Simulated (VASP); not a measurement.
# Zr3Nb6Ni11: single point with PBE

Zr3Nb6Ni11:

```
Ni Nb Zr
1.0
     6.81735   -0.13843   -0.29661
    -0.13843    6.68436   -0.03221
    -0.29661   -0.03221    6.70197
Ni Nb Zr
11 6 3
Cartesian
  5.0122 6.3920 1.5233
  2.8963 2.8532 4.1206
  3.7699 1.3511 5.3393
  5.5826 1.2017 3.1993
  4.0069 3.7876 0.4362
  5.5826 6.3836 5.4026
  4.7268 3.4895 2.4934
  3.8559 4.9009 4.8764
  3.1511 -0.0169 3.3846
  0.5504 2.8218 2.8964
  2.4797 4.6780 2.3849
  5.1608 3.1285 4.7720
  5.5624 2.2965 0.6914
  2.7996 6.0830 0.0385
  6.7958 4.5472 0.7637
  1.4935 3.1505 6.6522
  3.0679 1.9021 1.9635
  0.6868 4.7885 4.3138
  0.7638 0.5408 1.4710
  1.2448 1.2264 4.9561
```

```yaml
Program: VASP 6.6.1
Task: single point
Functional: PBE
Potentials_or_basis: VASP PAW PBE potentials, release 64 (Ni, Nb_sv, Zr_sv)
Cutoff: 400 eV
k_mesh: 1 × 1 × 1, shifted
Occupations: fermi-dirac, width 0.262 eV
Spin: no spin polarisation
```

```
Pressure      : 9.3 GPa
Largest force : 5.133 eV/Å
```

Forces on the atoms (eV/Å):
```
Ni  -1.218 -1.210 -0.714
Ni  -2.334  2.739 -1.291
Ni   0.978 -2.930  1.842
Ni  -0.033 -0.495  0.879
Ni  -0.970  3.403 -2.176
Ni   0.124  0.289  0.688
Ni   1.317  2.690  2.095
Ni  -1.822  2.088 -0.310
Ni   0.136 -0.128  0.596
Ni   0.296  0.080 -0.680
Ni  -0.403 -0.766 -1.015
Nb   3.784 -1.206  1.593
Nb   2.908 -4.093 -1.065
Nb   0.754 -0.183  0.358
Nb  -0.227  1.048 -0.920
Nb  -1.361  0.281  0.295
Nb  -0.684 -1.319 -0.548
Zr   0.558  1.720  0.735
Zr   0.333 -0.475  0.870
Zr  -2.137 -1.532 -1.233
```

Stress tensor (GPa, compression positive):
```
 7.69  0.83  3.94
 0.83 14.14  0.92
 3.94  0.92  6.12
```

Levels at points of the mesh, in eV from the Fermi level:
```tsv
k point	band 109	band 110	band 111	band 112	band 113	band 114	band 115	band 116
(0.25, 0.25, 0.25)	-0.26	-0.23	-0.17	-0.12	0.01	0.11	0.17	0.25
```

It took 6.2 min on 1 thread of Intel Xeon 8259CL, with other jobs on the host, peak memory 0.34 GiB.

Caveat: the atoms stand as in a frame of molecular dynamics; so wide a smearing shifts energies and pressures. Spin polarisation is off, so any magnetic state and its effect on volume and gap are missing.
